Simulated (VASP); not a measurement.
Here is a VASP 6.6.1 calculation.

The input INCAR:

```
PREC     = Accurate       # precision mode
ENCUT    = 500            # plane-wave cutoff, eV
EDIFF    = 1E-7           # SCF threshold, eV
ISMEAR   = 0              # smearing method
SIGMA    = 0.1            # smearing width, eV
LREAL    = False          # projectors in reciprocal space
LASPH    = True           # aspherical terms in the spheres
NELM     = 120            # most SCF steps
ALGO     = Normal         # electronic algorithm
ISIF     = 3              # what is computed and relaxed
LWAVE    = False          # write WAVECAR
LCHARG   = False          # write CHGCAR
IBRION   = 2              # ionic algorithm
NSW      = 70             # ionic steps
EDIFFG   = -0.004         # ionic threshold
PSTRESS  = 1000.0       
GGA_COMPAT= False        
NELMIN   = 4
```

Contents of KPOINTS:

```
regular mesh
0
Gamma
  18 18 18
```

Contents of POSCAR:

```
Hf
1.0
   -1.5278103561      1.5278103561      1.5278103561
    1.5278103561     -1.5278103561      1.5278103561
    1.5278103561      1.5278103561     -1.5278103561
Hf
1
Direct
    0.0000000000      0.0000000000      0.0000000000
```

Potentials or basis: VASP PAW LDA potentials, release 64 (Hf_pv).

Command:

```console
$ cat potpaw_LDA.64/Hf_pv/POTCAR > POTCAR
$ mpirun -np 1 vasp_std > vasp.out
```

**Question.** Predict the relaxed volume.

**Answer.** 13.34 Å³/atom.

**Question.** Predict the relaxed cell.

**Answer.** a = 2.588 Å, b = 2.588 Å, c = 2.588 Å, α = 109.47°, β = 109.47°, γ = 109.47°.

**Question.** What does it give for the band gap on the k mesh?

**Answer.** Zero (bands 5 and 6 overlap by 2.68 eV).

Final structure:
```yaml
crystal:
  lattice:
    - [-1.49401, 1.49401, 1.49401]
    - [1.49401, -1.49401, 1.49401]
    - [1.49401, 1.49401, -1.49401]
  atoms:
    - { symbol: Hf, position: [0.00000, 0.00000, 0.00000] }
```

Caveat: the cell is relaxed towards a set pressure, so the run minimises the enthalpy, not the energy; spin-orbit coupling is left out, which moves the levels of the heavy elements. Zero-point motion and thermal expansion aren't in these numbers.

Time and hardware: the LDA cell relaxation behind this took 56 s on one MPI rank of Intel Xeon (Emerald Rapids). The host was shared with other jobs.
